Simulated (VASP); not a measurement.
Write the native input for VASP 6.6.1 that does the following.

```
Task                   : single point
Functional             : LDA
Potentials or basis    : VASP PAW LDA potentials, release 64 (Al, O)
Cutoff                 : 600 eV
k mesh                 : 8 × 8 × 8
Occupations            : gaussian, width 0.02 eV
Spin                   : no spin polarisation
Dipole correction      : no
Further INCAR settings : ALGO = Normal; EDIFF = 1e-06; NBANDS = 20
```

The structure of Al2O3 lies in POSCAR:

```
Al2O3
1.0
    1.4758289500      0.8520701333      5.7667140000
   -1.4758289500      0.8520701333      5.7667140000
    0.0000000000     -1.7041412500      5.7667140000
Al O
2 3
Direct
    0.8070610000      0.8070610000      0.8070610000
    0.3067400000      0.3067400000      0.3067400000
    0.9718270000      0.9718270000      0.9718270000
    0.4178760000      0.4178760000      0.4178760000
    0.1934950000      0.1934950000      0.1934950000
```

These files were run (other wordings do the same):

INCAR

```
SYSTEM = Al2O3
PREC = Accurate ; ENCUT = 600
EDIFF = 1E-6 ; ISMEAR = 0
SIGMA = 0.02 ; LREAL = .False.
LASPH = .True. ; NELM = 120
ALGO = Normal ; ISIF = 2
LWAVE = .False. ; LCHARG = .False.
NBANDS = 20 ; GGA_COMPAT = .False.
```

KPOINTS

```
Automatic mesh
0
Gamma
  8 8 8
  0 0 0
```

Potentials or basis: VASP PAW LDA potentials, release 64 (Al, O).

Launch:

```console
$ cat potpaw_LDA.64/Al/POTCAR potpaw_LDA.64/O/POTCAR > POTCAR
$ mpirun -np 1 vasp_std > vasp.out
```

Results of the run:

```
Pressure               : 5.4 GPa
Largest force          : 0.176 eV/Å
Band gap on the k mesh : 4.59 eV
```

Caveat: the stress differs along the axes, from -1 to 9 GPa.

Wall time 5.4 min on 1 thread of Intel Xeon 8481C, on a shared host, peak memory 0.27 GiB.
